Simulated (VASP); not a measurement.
# GeSe5 (P6/mmm) in VASP: a series of runs, part 2 of 2

VASP 6.6.1. The steps go on from the part before.

**5. Single point, PBE**

This run uses another cell than the first one, of 31.88 Å³/atom.

Input file INCAR:

```
SYSTEM = GeSe5
PREC = Accurate ; ENCUT = 500
EDIFF = 1E-6 ; ISMEAR = 0
SIGMA = 0.2 ; LREAL = .False.
LASPH = .True. ; NELM = 120
ALGO = Normal ; ISIF = 2
LWAVE = .False. ; LCHARG = .False.
GGA = PE ; NBANDS = 31
GGA_COMPAT = .False.
```

Input file KPOINTS:

```
Automatic mesh
0
Gamma
  3 3 4
  0 0 0
```

Input file POSCAR:

```
GeSe5
1.0
    8.8750616290     -0.0000000036      0.0000000000
   -4.4375308114      7.6860288326      0.0000000000
    0.0000000000      0.0000000000      2.8044029733
Ge Se
1 5
Direct
    0.0000000000      0.0000000000      0.0000000000
    0.5000000000      0.0000000000      0.5000000000
    0.0000000000      0.5000000000      0.5000000000
    0.5000000000      0.5000000000      0.5000000000
    0.3333333333      0.6666666667      0.5000000000
    0.6666666667      0.3333333333      0.5000000000
```

Potentials or basis: VASP PAW PBE potentials, release 64 (Ge_d, Se).

Command:

```sh
> cat potpaw_PBE.64/Ge_d/POTCAR potpaw_PBE.64/Se/POTCAR > POTCAR
> mpirun -np 1 vasp_std > vasp.out
```

OUTCAR:

```text
SYSTEM = GeSe5
   PREC = Accurate
   ENCUT = 500
   EDIFF = 1E-6
   ISMEAR = 0
   LREAL = .False.
   LASPH = .True.
   NELM = 120
   ISIF = 2
   GGA = PE

 ion  position               nearest neighbor table
   1  0.000  0.000  0.000-
   2  0.500  0.000  0.500-   5 2.56   6 2.56
   3  0.000  0.500  0.500-   5 2.56   6 2.56
   4  0.500  0.500  0.500-   5 2.56   6 2.56
   5  0.333  0.667  0.500-   2 2.56   3 2.56   4 2.56
   6  0.667  0.333  0.500-   2 2.56   3 2.56   4 2.56

  LATTYP: Found a hexagonal cell.
 ALAT       =     8.8750616290
 C/A-ratio  =     0.3159868732

  Lattice vectors:

 A1 = (   8.8750616290,  -0.0000000036,   0.0000000000)
 A2 = (  -4.4375308114,   7.6860288326,   0.0000000000)
 A3 = (   0.0000000000,   0.0000000000,   2.8044029733)

Analysis of symmetry for initial positions (statically):
=====================================================================
 Subroutine PRICEL returns:
 Original cell was already a primitive cell.

 Routine SETGRP: Setting up the symmetry group for a
 hexagonal supercell.

 Subroutine GETGRP returns: Found 24 space group operations
 (whereof 24 operations were pure point group operations)
 out of a pool of 24 trial point group operations.

The static configuration has the point symmetry D_6h.

Analysis of symmetry for dynamics (positions and initial velocities):
=====================================================================
 Subroutine PRICEL returns:
 Original cell was already a primitive cell.

 Routine SETGRP: Setting up the symmetry group for a
 hexagonal supercell.

 Subroutine GETGRP returns: Found 24 space group operations
 (whereof 24 operations were pure point group operations)
 out of a pool of 24 trial point group operations.

The dynamic configuration has the point symmetry D_6h.

 Subroutine INISYM returns: Found 24 space group operations
 (whereof 24 operations are pure point group operations),
 and found     1 'primitive' translations

----------------------------------------------------------------------------------------

                                     Primitive cell

  volume of cell :     191.2995

  direct lattice vectors                    reciprocal lattice vectors
     8.875061629 -0.000000004  0.000000000     0.112675274  0.065053100  0.000000000
    -4.437530811  7.686028833  0.000000000     0.000000000  0.130106199  0.000000000
     0.000000000  0.000000000  2.804402973     0.000000000  0.000000000  0.356582135

  length of vectors
     8.875061629  8.875061629  2.804402973     0.130106199  0.130106199  0.356582135

  position of ions in fractional coordinates (direct lattice)
     0.000000000  0.000000000  0.000000000
     0.500000000  1.000000000  0.500000000
     0.000000000  0.500000000  0.500000000
     0.500000000  0.500000000  0.500000000
     0.333333333  0.666666667  0.500000000
     0.666666667  0.333333333  0.500000000

  ion indices of the primitive-cell ions
   primitive index   ion index
                 1           1
                 2           2
                 3           3
                 4           4
                 5           5
                 6           6

[... 24 lines left out ...]
 Found      9 irreducible k-points:

 Following reciprocal coordinates:
            Coordinates               Weight
  0.000000  0.000000  0.000000      1.000000
  0.333333  0.000000  0.000000      6.000000
  0.333333  0.333333  0.000000      2.000000
  0.000000  0.000000  0.250000      2.000000
  0.333333  0.000000  0.250000     12.000000
  0.333333  0.333333  0.250000      4.000000
  0.000000  0.000000  0.500000      1.000000
  0.333333  0.000000  0.500000      6.000000
  0.333333  0.333333  0.500000      2.000000
   k-points           NKPTS =      9   k-points in BZ     NKDIM =      9   number of bands    NBANDS=     31
   number of dos      NEDOS =    301   number of ions     NIONS =      6
   total plane-waves  NPLWV =  98000
   dimension x,y,z NGX =    70 NGY =   70 NGZ =   20
   dimension x,y,z NGXF=   140 NGYF=  140 NGZF=   40
   ions per type =               1   5
   NGX,Y,Z   is equivalent  to a cutoff of  13.11, 13.11, 11.86 a.u.
   NGXF,Y,Z  is equivalent  to a cutoff of  26.22, 26.22, 23.71 a.u.
 SYSTEM =  GeSe5
   PREC   = accura    normal or accurate (medium, high low for compatibility)
   ISTART =      0    job   : 0-new  1-cont  2-samecut
   ICHARG =      2    charge: 1-file 2-atom 10-const
   ISPIN  =      1    spin polarized calculation?
   LNONCOLLINEAR =      F non collinear calculations
   LSORBIT =      F    spin-orbit coupling
   LASPH  =      T    aspherical Exc in radial PAW
   ENCUT  =  500.0 eV  36.75 Ry    6.06 a.u.  16.18 16.18  5.11*2*pi/ulx,y,z
   NELM   =    120;   NELMIN=  2; NELMDL= -5     # of ELM steps
   EDIFF  = 0.1E-05   stopping-criterion for ELM
   LREAL  =      F    real-space projection
   EDIFFG = 0.1E-04   stopping-criterion for IOM
   NSW    =      0    number of steps for IOM
   IBRION =     -1    ionic relax: 0-MD 1-quasi-New 2-CG
   NFREE  =      0    steps in history (QN), initial steepest desc. (CG)
   ISIF   =      2    stress and relaxation
   ISYM   =      2    0-nonsym 1-usesym 2-fastsym
   POTIM  = 0.5000    time-step for ionic-motion
   TEBEG  =    0.0;   TEEND  =   0.0 temperature during run
   PSTRESS=    0.0 pullay stress
   NELECT =      44.0000    total number of electrons
   NUPDOWN=      -1.0000    fix difference up-down
   EMIN   =  10.00;   EMAX   =-10.00  energy-range for DOS
   EFERMI =   0.00;   METHOD = LEGACY
   ISMEAR =     0;   SIGMA  =   0.20  broadening in eV -4-tet -1-fermi 0-gaus
   EFERMI_NEDOS =   21; number of points for ismear=-14 and -15
   IALGO  =     38    algorithm
   IMIX   =      4    mixing-type and parameters
     AMIX     =   0.40;   BMIX     =  1.00
     AMIX_MAG =   1.60;   BMIX_MAG =  1.00
  volume/ion in A,a.u.               =      31.88       215.16
  Fermi-wavevector in a.u.,A,eV,Ry     =   1.003047  1.895483 13.688856  1.006103
  Thomas-Fermi vector in A             =   2.135573
   LORBIT       =      0    0 simple, 1 ext, 2 COOP (PROOUT), +10 PAW based schemes
   GGA     = PE    functional components
   LHFCALC =     F    Hartree Fock is set to
   AEXX    =    0.0000 exact exchange contribution
   IVDW    =     0    specifies the selected vdW correction
   LEPSILON=     F    determine dielectric tensor
   LRPA    =     F    only Hartree local field effects (RPA)
 non-spin polarized calculation
 Gauss-broadening in eV      SIGMA  =   0.20
  energy-cutoff  :      500.00
  volume of cell :      191.30
 maximum number of plane-waves:      4888
 NGX is ok and might be reduce to    70

 number of electron      44.0000010 magnetization

 Free energy of the ion-electron system (eV)
  ---------------------------------------------------
  ext. energy  EPLUGINS =         0.00000000
  ---------------------------------------------------
  free energy    TOTEN  =       -19.50860903 eV

  energy without entropy =      -19.42954310  energy(sigma->0) =      -19.46907606

 E-fermi :   1.7281     XC(G=0):  -8.0864

 val. band max:        1.7001440805   @ k =   0.0000   0.0000   0.5000
 cond. band min:       1.8351247324   @ k =   0.3333   0.0000   0.2500
 fundamental gap:      0.1349806518
 Fermi energy:         1.7280554375

 k-point     1 :       0.0000    0.0000    0.0000
  band No.  band energies     occupation
      1     -23.8872      2.00000
      2     -23.8392      2.00000
      3     -23.8392      2.00000
      4     -23.7832      2.00000
      5     -23.7832      2.00000
      6     -14.0061      2.00000
[... 295 lines left out ...]
     30       6.4066      0.00000
     31       7.1776      0.00000

------------------------ aborting loop because EDIFF is reached ----------------------------------------

  FORCE on cell =-STRESS in cart. coord.  units (eV):
  Direction    XX          YY          ZZ          XY          YZ          ZX
  --------------------------------------------------------------------------------------
  -------------------------------------------------------------------------------------
  Total        0.6752007      0.6752007      0.0360613     -0.0000000      0.0000000      0.0000000
  in kB        5.6549618      5.6549618      0.3020216     -0.0000000      0.0000000      0.0000000
  external PRESSURE =       3.8706484 kB  Pullay stress =       0.0000000 kB

 VOLUME and BASIS-vectors are now :
 -----------------------------------------------------------------------------
  energy-cutoff  :      500.00
  volume of cell :      191.30
      direct lattice vectors                 reciprocal lattice vectors
     8.875061629 -0.000000004  0.000000000     0.112675274  0.065053100  0.000000000
    -4.437530811  7.686028833  0.000000000     0.000000000  0.130106199  0.000000000
     0.000000000  0.000000000  2.804402973     0.000000000  0.000000000  0.356582135

 POSITION                                       TOTAL-FORCE (eV/Angst)
 -----------------------------------------------------------------------------------
      0.00000      0.00000      0.00000        -0.000000     -0.000000      0.000000
      4.43753     -0.00000      1.40220        -0.000000     -0.000000      0.000000
     -2.21877      3.84301      1.40220        -0.000000     -0.000000      0.000000
      2.21877      3.84301      1.40220        -0.000000     -0.000000      0.000000
      0.00000      5.12402      1.40220         0.000000     -0.000000     -0.000000
      4.43753      2.56201      1.40220        -0.000000      0.000000      0.000000
 -----------------------------------------------------------------------------------
    total drift:                                0.000000     -0.000000      0.000000

  FREE ENERGIE OF THE ION-ELECTRON SYSTEM (eV)
  ---------------------------------------------------
  free  energy   TOTEN  =       -19.5086090263 eV

  energy  without entropy=      -19.4295431018  energy(sigma->0) =      -19.46907606
```

Run time: 68 s. Hardware: 1 thread of Intel Xeon 8481C, shared host; peak memory 0.31 GiB.

Results:

```
Free energy            : -19.5086 eV
Pressure               : 0.4 GPa
Band gap on the k mesh : zero (bands 22 and 23 overlap by 2.48 eV)
```

Stress tensor (GPa, compression positive):
```
0.57 0.00 0.00
0.00 0.57 0.00
0.00 0.00 0.03
```

Levels at points of the mesh, in eV from the Fermi level:
```tsv
k point	band 21	band 22	band 23	band 24	band 25	band 26
(0.00, 0.00, 0.00)	-0.57	1.89	2.75	3.43	3.43	3.54
(0.00, 0.00, 0.50)	-0.57	-0.48	-0.48	-0.03	0.99	1.92
```

Caveat: the k points lie up to 0.56 Å⁻¹ apart, too coarse for converged energies and pressures of a metal.

**6. Single point, PBE**

This run uses another cell than the first one, of 41.18 Å³/atom.

Input file INCAR:

```
SYSTEM = GeSe5
PREC = Accurate
ENCUT = 500
EDIFF = 1E-6
ISMEAR = 0
SIGMA = 0.2
LREAL = .FALSE.
LASPH = .TRUE.
NELM = 120
ALGO = Normal
ISIF = 2
LWAVE = .FALSE.
LCHARG = .TRUE.
GGA = PE
LELF = .TRUE.
LVHAR = .TRUE.
NBANDS = 31
GGA_COMPAT = .FALSE.
```

Input file KPOINTS:

```
regular mesh
0
G
  4 4 2
  0 0 0
```

Input file POSCAR:

```
GeSe5
1.0
    5.3211698542      0.0000000000      0.0000000000
   -2.6605849271      4.6082682716      0.0000000000
    0.0000000000      0.0000000000     10.0755364537
Ge Se
1 5
Direct
    0.0000000000      0.0000000000      0.0000000000
    0.5000000000      0.0000000000      0.5000000000
    0.0000000000      0.5000000000      0.5000000000
    0.5000000000      0.5000000000      0.5000000000
    0.0000000000      0.0000000000      0.2135705517
    0.0000000000      0.0000000000      0.7864294483
```

Potentials or basis: VASP PAW PBE potentials, release 64 (Ge_d, Se).

Command:

```sh
> cat potpaw_PBE.64/Ge_d/POTCAR potpaw_PBE.64/Se/POTCAR > POTCAR
> mpirun -np 1 vasp_std > vasp.out
```

It took 70 s on 1 thread of Intel Xeon 8481C, shared host; peak memory 0.36 GiB.

The run converged. Its results:

| Item | Value |
| --- | --- |
| Free energy | -19.9470 eV |
| Pressure | 0.2 GPa |
| Largest force | 0.010 eV/Å |
| Band gap on the k mesh | zero (bands 22 and 23 overlap by 0.91 eV) |

Forces on the atoms (eV/Å):
```
Ge   0.000  0.000  0.000
Se   0.000  0.000  0.000
Se   0.000  0.000  0.000
Se   0.000  0.000  0.000
Se   0.000  0.000  0.010
Se   0.000  0.000 -0.010
```

Stress tensor (GPa, compression positive):
```
0.18 0.00 0.00
0.00 0.18 0.00
0.00 0.00 0.28
```

Levels at points of the mesh, in eV from the Fermi level:
```
           k point  band 17  band 18  band 19  band 20  band 21  band 22  band 23  band 24  band 25  band 26
(0.00, 0.00, 0.00)    -1.73    -1.73    -0.83    -0.83     0.13     0.13     1.50     2.78     2.78     3.83
(0.50, 0.00, 0.00)    -1.35    -1.10    -1.05    -0.94    -0.78    -0.74    -0.69     0.27     2.12     2.13
(0.00, 0.00, 0.50)    -1.79    -1.79    -0.73    -0.73     0.13     0.13     2.03     2.67     2.67     3.83
(0.50, 0.00, 0.50)    -1.53    -1.18    -1.17    -0.92    -0.91    -0.69    -0.50     0.04     2.03     2.37
```

Caveat: this functional lacks dispersion, which binds layers or chains, so the pressure and a relaxed spacing across them are unreliable.

**7. The runs side by side**

```csv
cell,k mesh,gap on the mesh (eV),pressure (GPa)
"a = 5.821, b = 5.821, c = 4.679 Å, angles 90.0, 90.0, 120.0°, 6 atoms, atomic positions A",3 × 3 × 3,none,-0.1
"a = 5.133, b = 5.133, c = 5.887 Å, angles 90.0, 90.0, 120.0°, 6 atoms, atomic positions B",4 × 4 × 2,none,-0.2
"a = 5.422, b = 5.422, c = 8.506 Å, angles 90.0, 90.0, 120.0°, 6 atoms, atomic positions C",4 × 4 × 2,none,0.0
"a = 8.875, b = 8.875, c = 2.804 Å, angles 90.0, 90.0, 120.0°, 6 atoms, atomic positions D",3 × 3 × 4,none,0.4
"a = 5.321, b = 5.321, c = 10.076 Å, angles 90.0, 90.0, 120.0°, 6 atoms, atomic positions E",4 × 4 × 2,none,0.2
```

Alike in all rows: task single point; level PBE; potentials or basis VASP PAW PBE potentials, release 64 (Ge_d, Se); no spin polarisation; cutoff (eV) 500; smearing gaussian 0.2 eV.

Caveats: some runs use coarse meshes; this functional lacks dispersion, which binds layers or chains, so the pressure and a relaxed spacing across them are unreliable (at least some runs).

Absolute energies hang on the potentials; compare differences alone.

The gap in the log of VASP goes by the Fermi energy; the results here count the filled bands.